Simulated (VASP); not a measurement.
# Lu (Im-3m) in VASP: a series of runs

Runs on Lu. Level: PBE. Tasks: single point.

Everything below comes from runs of VASP 6.6.1. Logs are shortened: lines on timing, memory, paths and dates and some standing lists are left out, and cuts for length are marked.

**1. The cell of the first run**

Symmetry: Im-3m, No. 229, cubic system. The conventional cell has a = 3.900 Å, b = 3.900 Å, c = 3.900 Å, α = 90.00°, β = 90.00°, γ = 90.00°. Within 4.4 Å of Lu (site symmetry m-3m) lie 14 Lu at 3.38 to 3.90 Å.

This isn't the form of Lu at room conditions, which is hcp.

**2. Single point, PBE, non-collinear spin, zero start, spin-orbit coupling**

The input, INCAR:

```
SYSTEM = Lu
PREC = Accurate ; ENCUT = 520
EDIFF = 1E-6 ; ISMEAR = -1
SIGMA = 0.08 ; LREAL = .False.
LASPH = .True. ; NELM = 150
ALGO = Normal ; ISIF = 2
LWAVE = .False. ; LCHARG = .True.
MAGMOM = 0 0 0 ; LORBIT = 11
LSORBIT = .True. ; GGA_COMPAT = .False.
LORBMOM = .True. ; GGA = PE
LVHAR = .True. ; NBANDS = 36
```

The input, KPOINTS:

```
Automatic mesh
0
Gamma
  15 15 15
  0 0 0
```

The input, POSCAR:

```
Lu
1.0
   -1.9499657094      1.9499657094      1.9499657094
    1.9499657094     -1.9499657094      1.9499657094
    1.9499657094      1.9499657094     -1.9499657094
Lu
1
Direct
    0.0000000000      0.0000000000      0.0000000000
```

Potentials or basis: VASP PAW PBE potentials, release 64 (Lu).

Started as:

```sh
> cat potpaw_PBE.64/Lu/POTCAR > POTCAR
> mpirun -np 1 vasp_ncl > vasp.out
```

OUTCAR:

```text
SYSTEM = Lu
   PREC = Accurate
   ENCUT = 520
   EDIFF = 1E-6
   ISMEAR = -1
   LREAL = .False.
   LASPH = .True.
   NELM = 150
   ISIF = 2
   LORBIT = 11
   LSORBIT = .True.
   GGA = PE

 ion  position               nearest neighbor table
   1  0.000  0.000  0.000-

  LATTYP: Found a body centered cubic cell.
 ALAT       =     3.8999314188

  Lattice vectors:

 A1 = (  -1.9499657094,   1.9499657094,   1.9499657094)
 A2 = (   1.9499657094,  -1.9499657094,   1.9499657094)
 A3 = (   1.9499657094,   1.9499657094,  -1.9499657094)

Analysis of symmetry for initial positions (statically):
=====================================================================
 Subroutine PRICEL returns:
 Original cell was already a primitive cell.

 Routine SETGRP: Setting up the symmetry group for a
 body centered cubic supercell.

 Subroutine GETGRP returns: Found 48 space group operations
 (whereof 48 operations were pure point group operations)
 out of a pool of 48 trial point group operations.

The static configuration has the point symmetry O_h .

Analysis of symmetry for dynamics (positions and initial velocities):
=====================================================================
 Subroutine PRICEL returns:
 Original cell was already a primitive cell.

 Routine SETGRP: Setting up the symmetry group for a
 body centered cubic supercell.

 Subroutine GETGRP returns: Found 48 space group operations
 (whereof 48 operations were pure point group operations)
 out of a pool of 48 trial point group operations.

The dynamic configuration has the point symmetry O_h .

Analysis of structural, dynamic, and magnetic symmetry:
=====================================================================
 Subroutine PRICEL returns:
 Original cell was already a primitive cell.

 Routine SETGRP: Setting up the symmetry group for a
 body centered cubic supercell.

 Subroutine GETGRP returns: Found 48 space group operations
 (whereof 48 operations were pure point group operations)
 out of a pool of 48 trial point group operations.

The overall configuration has the point symmetry O_h .

 Subroutine INISYM returns: Found 48 space group operations
 (whereof 48 operations are pure point group operations),
 and found     1 'primitive' translations

----------------------------------------------------------------------------------------

                                     Primitive cell

  volume of cell :      29.6579

  direct lattice vectors                    reciprocal lattice vectors
    -1.949965709  1.949965709  1.949965709     0.000000000  0.256414765  0.256414765
     1.949965709 -1.949965709  1.949965709     0.256414765  0.000000000  0.256414765
     1.949965709  1.949965709 -1.949965709     0.256414765  0.256414765  0.000000000

  length of vectors
     3.377439682  3.377439682  3.377439682     0.362625239  0.362625239  0.362625239

  position of ions in fractional coordinates (direct lattice)
     0.000000000  0.000000000  0.000000000

  ion indices of the primitive-cell ions
   primitive index   ion index
                 1           1

----------------------------------------------------------------------------------------

 KPOINTS: Automatic mesh

Automatic generation of k-mesh.
 Grid dimensions read from file:
 generate k-points for:   15   15   15

 Generating k-lattice:

  Cartesian coordinates                     Fractional coordinates (reciprocal lattice)
     0.000000000  0.017094318  0.017094318     0.066666667  0.000000000  0.000000000
     0.017094318  0.000000000  0.017094318     0.000000000  0.066666667  0.000000000
     0.017094318  0.017094318  0.000000000     0.000000000  0.000000000  0.066666667

  Length of vectors
     0.024175016  0.024175016  0.024175016
[... 49 lines left out ...]
   LNONCOLLINEAR =      T non collinear calculations
   LSORBIT =      T    spin-orbit coupling
   LASPH  =      T    aspherical Exc in radial PAW
   ENCUT  =  520.0 eV  38.22 Ry    6.18 a.u.   6.28  6.28  6.28*2*pi/ulx,y,z
   NELM   =    150;   NELMIN=  2; NELMDL= -5     # of ELM steps
   EDIFF  = 0.1E-05   stopping-criterion for ELM
   LREAL  =      F    real-space projection
   EDIFFG = 0.1E-04   stopping-criterion for IOM
   NSW    =      0    number of steps for IOM
   IBRION =     -1    ionic relax: 0-MD 1-quasi-New 2-CG
   NFREE  =      0    steps in history (QN), initial steepest desc. (CG)
   ISIF   =      2    stress and relaxation
   ISYM   =      2    0-nonsym 1-usesym 2-fastsym
   POTIM  = 0.5000    time-step for ionic-motion
   TEBEG  =    0.0;   TEEND  =   0.0 temperature during run
   PSTRESS=    0.0 pullay stress
   NELECT =      25.0000    total number of electrons
   NUPDOWN=      -1.0000    fix difference up-down
   EMIN   =  10.00;   EMAX   =-10.00  energy-range for DOS
   EFERMI =   0.00;   METHOD = LEGACY
   ISMEAR =    -1;   SIGMA  =   0.08  broadening in eV -4-tet -1-fermi 0-gaus
   EFERMI_NEDOS =   21; number of points for ismear=-14 and -15
   IALGO  =     38    algorithm
   IMIX   =      4    mixing-type and parameters
     AMIX     =   0.40;   BMIX     =  1.00
     AMIX_MAG =   1.60;   BMIX_MAG =  1.00
  volume/ion in A,a.u.               =      29.66       200.14
  Fermi-wavevector in a.u.,A,eV,Ry     =   1.546469  2.922403 32.539232  2.391566
  Thomas-Fermi vector in A             =   2.651701
   LORBIT       =     11    0 simple, 1 ext, 2 COOP (PROOUT), +10 PAW based schemes
   GGA     = PE    functional components
   LHFCALC =     F    Hartree Fock is set to
   AEXX    =    0.0000 exact exchange contribution
   IVDW    =     0    specifies the selected vdW correction
   LEPSILON=     F    determine dielectric tensor
   LRPA    =     F    only Hartree local field effects (RPA)
  energy-cutoff  :      520.00
  volume of cell :       29.66
 maximum number of plane-waves:      1622
 NGX is ok and might be reduce to    28
   NGX = 13   NGY = 13   NGZ = 13

 number of electron      25.0000000 magnetization       0.0000000      0.0000000      0.0000000

 number of electron      24.9999994 magnetization      -0.0000000     -0.0000000     -0.0000000

 number of electron      24.9999994 magnetization      -0.0000000      0.0000000      0.0000000

 number of electron      24.9999994 magnetization       0.0000000     -0.0000000     -0.0000000

 Free energy of the ion-electron system (eV)
  ---------------------------------------------------
  ext. energy  EPLUGINS =         0.00000000
  ---------------------------------------------------
  free energy    TOTEN  =        -5.13305599 eV

  energy without entropy =       -5.08718082  energy(sigma->0) =       -5.11011841

 E-fermi :   2.3015     XC(G=0): -10.5899

 val. band max:        2.2954386714   @ k =   0.3333   0.2667   0.0667
 cond. band min:       2.3135920288   @ k =   0.2667   0.2000   0.0000
 fundamental gap:      0.0181533573
 Fermi energy:         2.3015473069

 k-point     1 :       0.0000    0.0000    0.0000
  band No.  band energies     occupation
      1     -54.1874      1.00000
      2     -54.1874      1.00000
      3     -28.9424      1.00000
      4     -28.9424      1.00000
      5     -22.6010      1.00000
      6     -22.6010      1.00000
[... 925 lines left out ...]
     35      10.0536      0.00000
     36      10.0536      0.00000

 [... further k-points ...]
[... 5 lines left out ...]
  --------------------------------------------------------------------------------------
  -------------------------------------------------------------------------------------
  Total       -0.0653021     -0.0653021     -0.0653021      0.0000000      0.0000000     -0.0000000
  in kB       -3.5277409     -3.5277409     -3.5277409      0.0000000      0.0000000     -0.0000000
  external PRESSURE =      -3.5277409 kB  Pullay stress =       0.0000000 kB

 VOLUME and BASIS-vectors are now :
 -----------------------------------------------------------------------------
  energy-cutoff  :      520.00
  volume of cell :       29.66
      direct lattice vectors                 reciprocal lattice vectors
    -1.949965709  1.949965709  1.949965709     0.000000000  0.256414765  0.256414765
     1.949965709 -1.949965709  1.949965709     0.256414765  0.000000000  0.256414765
     1.949965709  1.949965709 -1.949965709     0.256414765  0.256414765  0.000000000

 POSITION                                       TOTAL-FORCE (eV/Angst)
 -----------------------------------------------------------------------------------
      0.00000      0.00000      0.00000         0.000000      0.000000     -0.000000
 -----------------------------------------------------------------------------------
    total drift:                               -0.000000     -0.000000     -0.000000

  FREE ENERGIE OF THE ION-ELECTRON SYSTEM (eV)
  ---------------------------------------------------
  free  energy   TOTEN  =        -5.1330559894 eV

  energy  without entropy=       -5.0871808224  energy(sigma->0) =       -5.11011841

 orbital moment (x)

 # of ion     p       d       f       tot
 ------------------------------------------------
  1        -0.000   0.000   0.000   0.000
 ------------------------------------------------
           -0.000   0.000   0.000   0.000

 orbital moment (y)

 # of ion     p       d       f       tot
 ------------------------------------------------
  1         0.000   0.000  -0.000  -0.000
 ------------------------------------------------
            0.000   0.000  -0.000  -0.000

 orbital moment (z)

 # of ion     p       d       f       tot
 ------------------------------------------------
  1         0.000   0.000   0.000   0.000
 ------------------------------------------------
            0.000   0.000   0.000   0.000

 Spin-Orbit-Coupling matrix elements

 Ion:    1  E_soc:     -1.4454278
 l=   1
     0.0000000    -0.2330218    -0.2330218
    -0.2330218     0.0000000    -0.2330218
    -0.2330218    -0.2330218     0.0000000
 l=   2
     0.0000000     0.0001580     0.0000000     0.0001580    -0.0022188
     0.0001580     0.0000000    -0.0016641     0.0001580    -0.0005547
     0.0000000    -0.0016641     0.0000000    -0.0016641     0.0000000
     0.0001580     0.0001580    -0.0016641     0.0000000    -0.0005547
    -0.0022188    -0.0005547     0.0000000    -0.0005547     0.0000000
 l=   3
     0.0000000    -0.0006386     0.0000000     0.0000000     0.0000000    -0.0006127    -0.0037110
    -0.0006386     0.0000000    -0.0010644     0.0000000    -0.0010644    -0.0017030    -0.0006386
     0.0000000    -0.0010644     0.0000000    -0.0024691    -0.0004079    -0.0010371     0.0000000
     0.0000000     0.0000000    -0.0024691     0.0000000    -0.0024691     0.0000000     0.0000000
     0.0000000    -0.0010644    -0.0004079    -0.0024691     0.0000000    -0.0010371     0.0000000
    -0.0006127    -0.0017030    -0.0010371     0.0000000    -0.0010371     0.0000000    -0.0006127
    -0.0037110    -0.0006386     0.0000000     0.0000000     0.0000000    -0.0006127     0.0000000

 total charge

# of ion       s       p       d       f       tot
--------------------------------------------------
    1        2.347   6.058   0.749  13.955  23.110

 magnetization (x)

# of ion       s       p       d       f       tot
--------------------------------------------------
    1       -0.000  -0.000   0.000   0.000  -0.000

 magnetization (y)

# of ion       s       p       d       f       tot
--------------------------------------------------
    1       -0.000   0.000   0.000   0.000   0.000

 magnetization (z)

# of ion       s       p       d       f       tot
--------------------------------------------------
    1        0.000  -0.000  -0.000   0.000  -0.000
```

It took 6 min on 1 thread of Intel Xeon 6975P-C (Granite Rapids), shared host; peak memory 0.36 GiB.

Results:

```yaml
Free_energy: -5.1331 eV
Pressure: -0.4 GPa
Net_moment: 0.00 μB per cell
Valence_electrons_inside_the_program's_atomic_spheres: Lu 23.11
```

Moments on the atoms (μB; x, y, z):
```
Lu  0.00 0.00 0.00
```

**3. Single point, PBE, non-collinear spin, zero start, spin-orbit coupling**

The input, INCAR:

```
SYSTEM = Lu
PREC = Accurate
ENCUT = 520
EDIFF = 1E-6
ISMEAR = -4
SIGMA = 0.1
LREAL = .FALSE.
LASPH = .TRUE.
NELM = 150
ALGO = Normal
ISIF = 2
LWAVE = .FALSE.
LCHARG = .FALSE.
MAGMOM = 0 0 0
LORBIT = 11
LSORBIT = .TRUE.
GGA_COMPAT = .FALSE.
LORBMOM = .TRUE.
GGA = PE
NBANDS = 36
```

The input, KPOINTS:

```
Automatic mesh
0
G
  15 15 15
  0 0 0
```

POSCAR is that of step 2.

Potentials or basis: VASP PAW PBE potentials, release 64 (Lu).

Started as:

```sh
> cat potpaw_PBE.64/Lu/POTCAR > POTCAR
> mpirun -np 1 vasp_ncl > vasp.out
```

Wall time 6.1 min (1 thread of Intel Xeon 6975P-C (Granite Rapids), shared host); peak memory 0.37 GiB.

It converged, with:

```yaml
Free_energy: -5.0970 eV
Pressure: -0.4 GPa
Net_moment: 0.00 μB per cell
Valence_electrons_inside_the_program's_atomic_spheres: Lu 23.11
```

Moments on the atoms (μB; x, y, z):
```
Lu  0.00 0.00 0.00
```
